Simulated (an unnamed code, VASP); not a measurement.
One calculation of Ta3H, two programs

The input INCAR:

```
PREC     = Accurate       # precision mode
ENCUT    = 520            # plane-wave cutoff, eV
EDIFF    = 1E-6           # SCF threshold, eV
ISMEAR   = 0              # smearing method
SIGMA    = 0.1            # smearing width, eV
LREAL    = F              # projectors in reciprocal space
LASPH    = T              # aspherical terms in the spheres
NELM     = 100            # most SCF steps
ALGO     = Normal         # electronic algorithm
ISIF     = 2              # what is computed and relaxed
LWAVE    = F              # write WAVECAR
LCHARG   = F              # write CHGCAR
LDIPOL   = T            
IDIPOL   = 3            
DIPOL    = 0.5 0.5 0.319
GGA      = CA             # functional
NBANDS   = 44             # bands
```

KPOINTS

```
Automatic mesh
0
Gamma
  6 6 1
```

The input POSCAR:

```
Ta3H
1.0
    4.6002247492      0.0000000000      0.0000000000
   -2.3001123746      3.9839114959      0.0000000000
    0.0000000000      0.0000000000     22.4017722044
Ta H
6 2
Direct
    0.6666666667      0.3333333333      0.1785573018
    0.3333333333      0.6666666667      0.2204743848
    0.0000000000      0.0000000000      0.2623914678
    0.6666666667      0.3333333333      0.3016814391
    0.3333333333      0.6666666667      0.3385386112
    0.0000000000      0.0000000000      0.3750494438
    0.2049700398      0.6666666667      0.4379908926
    0.4616966269      0.6666666667      0.4379908926
```

Input for the unnamed code:

```yaml
crystal:
  lattice:
    - [4.6002247492, 0.0, 0.0]
    - [-2.3001123746, 3.9839114959, 0.0]
    - [0.0, 0.0, 22.4017722044]
  atoms:
    - { symbol: Ta, position: [0.6666666667, 0.3333333333, 0.1785573018] }
    - { symbol: Ta, position: [0.3333333333, 0.6666666667, 0.2204743848] }
    - { symbol: Ta, position: [0.0, 0.0, 0.2623914678] }
    - { symbol: Ta, position: [0.6666666667, 0.3333333333, 0.3016814391] }
    - { symbol: Ta, position: [0.3333333333, 0.6666666667, 0.3385386112] }
    - { symbol: Ta, position: [0.0, 0.0, 0.3750494438] }
    - { symbol: H, position: [0.2049700398, 0.6666666667, 0.4379908926] }
    - { symbol: H, position: [0.4616966269, 0.6666666667, 0.4379908926] }
basis:
  ecutwfc: 420
kpoints:
  mp_grid: { grid: [6, 6, 1] }
hamiltonian:
  xc: lda
  pseudopotentials: { kind: paw, paw: { folder: soft_1 } }
scf:
  occupations: { method: gaussian, width: 0.1 }
output:
  forces: true
  eigenvalues: true
efield:
  axis: 3
  dipole_correction: true
  ramp_width: 0.04
```

Alike in both runs: task single point; functional LDA; k mesh 6 × 6 × 1; occupations gaussian, width 0.1 eV; no spin polarisation.

|  | VASP | unnamed code |
| --- | --- | --- |
| version | VASP 6.6.1 | unnamed code |
| potentials or method | VASP PAW LDA potentials, release 64 (Ta_pv, H), cutoff 520 eV | scalar-relativistic, plane waves, PAW |
| valence electrons in the cell | 68 | 80 |

The unnamed code gave:

```
gap on the k mesh at the Fermi level (eV) : none
rms of the force components (eV/Å)        : 0.870
```

Problem. Which values does VASP return?

Solution. gap on the k mesh at the Fermi level (eV): none; rms of the force components (eV/Å): 0.877.

LDA's correlation is that of Perdew and Zunger in VASP and of Perdew and Wang (1992) in the unnamed code. Atom by atom the forces differ by 0.023 eV/Å (rms over components). A gap of «none» marks a metal or a gap that the smearing closes. VASP's potentials hold 68 valence electrons a cell and the unnamed code's 80, so a difference there can come from the potentials and not from the codes.

Neither program's run includes spin-orbit coupling.

Run times:

- unnamed code: 34 s of wall time on 1 thread of an Arm Neoverse V2, started by `dft run input.yaml --threads 1 --pin off --max-ram 3072MiB --backend cpu --events-out ev --progress --plain --runs-dir out`.

Each run was timed once on a shared host, so it is rough. A run may also have computed things that aren't shown. The unnamed code was a development build. These times show the scale of the cost.
